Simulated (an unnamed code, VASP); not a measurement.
# One calculation of In3GaAs4, two programs

```
CELL_PARAMETERS angstrom
4.06902 0.00000 0.00000
0.00000 4.06902 0.00000
0.00000 0.00000 11.50894
ATOMIC_POSITIONS crystal
In 0.00000 0.00000 0.75000
In 0.00000 0.00000 0.25000
In 0.50000 0.50000 0.00000
Ga 0.50000 0.50000 0.50000
As 0.50000 0.00000 0.37500
As 0.00000 0.50000 0.12500
As 0.50000 0.00000 0.87500
As 0.00000 0.50000 0.62500
```

Alike in both runs: task relaxation of cell and atoms; functional PBE; k mesh 4 × 4 × 2; occupations gaussian, width 0.1 eV; no spin polarisation.

|  | VASP | unnamed code |
| --- | --- | --- |
| version | VASP 6.6.1 | unnamed code |
| potentials or method | VASP PAW PBE potentials, release 64 (In_d, Ga_d, As), cutoff 600 eV | scalar-relativistic, plane waves, PAW |
| valence electrons in the cell | 72 | 112 |

The unnamed code gave:

* gap on the k mesh at the Fermi level, each at its own relaxed structure (eV): none
* relaxed volume (Å³/atom): 28.15
* relaxed cell length with the largest relative difference (Å): 12.069

**Question.** Which values does VASP return?

**Answer.** gap on the k mesh at the Fermi level, each at its own relaxed structure (eV): none; relaxed volume (Å³/atom): 28.20; relaxed cell length with the largest relative difference (Å): 12.043.

A gap of «none» marks a metal or a gap that the smearing closes. VASP's potentials hold 72 valence electrons a cell and the unnamed code's 112, so a difference there can come from the potentials and not from the codes.

The k mesh is coarse, so the values compare programs but aren't converged. Noted on VASP's run: the volume moved by over 15 %.

Time and hardware:

- unnamed code: 95 s of wall time on 1 thread of an Arm Neoverse V1, started by `dft run input.yaml --threads 1 --pin off --max-ram 2560MiB --backend cpu --events-out ev --progress --plain --runs-dir out`.

Each time is that of a single run on a shared host, so it is rough. The unnamed code's time covers its whole relaxation, of 5 steps. The unnamed code was a development build. These times show the scale of the cost.
